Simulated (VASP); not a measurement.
Input of a VASP 6.6.1 run:

File INCAR:

```
SYSTEM = Li2O
PREC = Accurate ; ENCUT = 750
EDIFF = 1E-6 ; ISMEAR = 0
SIGMA = 0.026000000000000002 ; LREAL = .False.
LASPH = .True. ; NELM = 120
ALGO = Normal ; ISIF = 2
LWAVE = .False. ; LCHARG = .True.
GGA = PE ; LELF = .True.
LVHAR = .True. ; NBANDS = 13
GGA_COMPAT = .False.
```

KPOINTS

```
regular mesh
0
Gamma
  10 10 10
  0 0 0
```

File POSCAR:

```
Li2O
1.0
    0.0000000000      2.3268543819      2.3268543819
    2.3268543819      0.0000000000      2.3268543819
    2.3268543819      2.3268543819      0.0000000000
O Li
1 2
Direct
    0.0000000000      0.0000000000      0.0000000000
    0.2500000000      0.2500000000      0.2500000000
    0.7500000000      0.7500000000      0.7500000000
```

Potentials or basis: VASP PAW PBE potentials, release 64 (O, Li_sv).

The run is started by

```sh
$ cat potpaw_PBE.64/O/POTCAR potpaw_PBE.64/Li_sv/POTCAR > POTCAR
$ mpirun -np 1 vasp_std > vasp.out
```

Task: Predict the band gap on the k mesh.

Result: 4.94 eV, indirect (least direct gap 5.11 eV).

Task: What does it give for the pressure?

Result: -1.7 GPa.

A k mesh can miss the band edges. PBE gaps usually lie below the measured ones, often by a third to a half.

Run time: the PBE single point behind this (3 atoms in its input) needed 21 s of wall time on one MPI rank of Intel Xeon 6975P-C. The host was shared with other jobs.
